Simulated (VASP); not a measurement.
A run of VASP 6.6.1:

POSCAR

```
Ge
1.0
    0.0000000000      2.8300000000      2.8300000000
    2.8300000000      0.0000000000      2.8300000000
    2.8300000000      2.8300000000      0.0000000000
Ge
2
Direct
    0.0000000000      0.0000000000      0.0000000000
    0.2500000000      0.2500000000      0.2500000000
```

The input INCAR.step1:

```
SYSTEM = Ge
PREC     = Accurate       ! precision mode
ENCUT    = 600            ! plane-wave cutoff, eV
ISMEAR   = 1              ! smearing method
SIGMA    = 0.05           ! smearing width, eV
LREAL    = .False.        ! projectors in reciprocal space
LASPH    = .True.         ! aspherical terms in the spheres
NELM     = 80             ! most SCF steps
GGA      = PE             ! functional
ALGO     = Normal         ! electronic algorithm
EDIFF    = 1E-4           ! SCF threshold, eV
LWAVE    = .True.         ! write WAVECAR
LCHARG   = .False.        ! write CHGCAR
```

Contents of INCAR.step2:

```
SYSTEM = Ge
PREC     = Accurate       ! precision mode
ENCUT    = 600            ! plane-wave cutoff, eV
EDIFF    = 1E-7           ! SCF threshold, eV
ISMEAR   = 1              ! smearing method
SIGMA    = 0.05           ! smearing width, eV
LREAL    = .False.        ! projectors in reciprocal space
LASPH    = .True.         ! aspherical terms in the spheres
NELM     = 80             ! most SCF steps
ALGO     = Normal         ! electronic algorithm
ISIF     = 3              ! what is computed and relaxed
LWAVE    = .False.        ! write WAVECAR
LCHARG   = .False.        ! write CHGCAR
METAGGA  = R2SCAN         ! meta-GGA
LMIXTAU  = .True.       
IBRION   = 2              ! ionic algorithm
NSW      = 60             ! ionic steps
EDIFFG   = -0.01          ! ionic threshold
PSTRESS  = 200.0        
ISTART   = 1
```

The input KPOINTS:

```
Automatic mesh
0
Gamma
  6 6 6
  0 0 0
```

Potentials or basis: VASP PAW PBE potentials, release 64 (Ge_d).

Command:

```sh
$ cat potpaw_PBE.64/Ge_d/POTCAR > POTCAR
$ cp INCAR.step1 INCAR
$ mpirun -np 1 vasp_std > vasp.out
$ cp INCAR.step2 INCAR
$ mpirun -np 1 vasp_std > vasp.out
```

Hardware: 1 thread of Intel Xeon 8481C, with other jobs on the host.

Estimate the wall time of this run.

Wall time 4.1 min on 1 thread of Intel Xeon 8481C, on a shared host, peak memory 0.2 GiB. Counts: k points 16, ion steps 5.
